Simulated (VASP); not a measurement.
Set up this calculation in VASP 6.6.1, as the native input.

```
Task                   : single point
Functional             : PBE
Potentials or basis    : VASP PAW PBE potentials, release 64 (Nb_sv, Te, Mo_sv)
Cutoff                 : 500 eV
k mesh                 : 6 × 6 × 6
Occupations            : gaussian, width 0.1 eV
Spin                   : no spin polarisation
Dipole correction      : no
Further INCAR settings : ALGO = Normal; EDIFF = 1e-06; NBANDS = 48
```

The structure of Nb2Te6Mo lies in POSCAR:

```
Nb2Te6Mo
1.0
    6.2677080782      0.0000000000      0.0000000000
   -3.1338540391      5.4279944192      0.0000000000
    0.0000000000      0.0000000000      7.8393756782
Nb Te Mo
2 6 1
Direct
    0.3333333333      0.6666666667      0.0000000000
    0.6666666667      0.3333333333      0.0000000000
    0.6709381745      0.0000000000      0.7639829276
    0.3290618255      0.3290618255      0.7639829276
    0.0000000000      0.6709381745      0.7639829276
    0.3290618255      0.0000000000      0.2360170724
    0.0000000000      0.3290618255      0.2360170724
    0.6709381745      0.6709381745      0.2360170724
    0.0000000000      0.0000000000      0.0000000000
```

These files were run (other wordings do the same):

INCAR

```
PREC     = Accurate       # precision mode
ENCUT    = 500            # plane-wave cutoff, eV
EDIFF    = 1E-6           # SCF threshold, eV
ISMEAR   = 0              # smearing method
SIGMA    = 0.1            # smearing width, eV
LREAL    = F              # projectors in reciprocal space
LASPH    = T              # aspherical terms in the spheres
NELM     = 120            # most SCF steps
ALGO     = Normal         # electronic algorithm
ISIF     = 2              # what is computed and relaxed
LWAVE    = F              # write WAVECAR
LCHARG   = T              # write CHGCAR
GGA      = PE             # functional
LELF     = T              # ELF
LVHAR    = T            
NBANDS   = 48             # bands
GGA_COMPAT= F
```

KPOINTS

```
regular mesh
0
Gamma
  6 6 6
```

Potentials or basis: VASP PAW PBE potentials, release 64 (Nb_sv, Te, Mo_sv).

The run is started by

```sh
$ cat potpaw_PBE.64/Nb_sv/POTCAR potpaw_PBE.64/Te/POTCAR potpaw_PBE.64/Mo_sv/POTCAR > POTCAR
$ mpirun -np 1 vasp_std > vasp.out
```

It gave:

```
Pressure               : 0.0 GPa
Largest force          : 0.005 eV/Å
Band gap on the k mesh : zero (bands 38 and 39 overlap by 1.49 eV)
```

Caveat: spin-orbit coupling is left out, which moves the levels of the heavy elements; this functional lacks dispersion, which binds layers or chains, so the pressure and a relaxed spacing across them are unreliable.

Run time: 17 min on 1 thread of Oxide Virtual Turin-like Processor (shared host), peak memory 0.58 GiB.
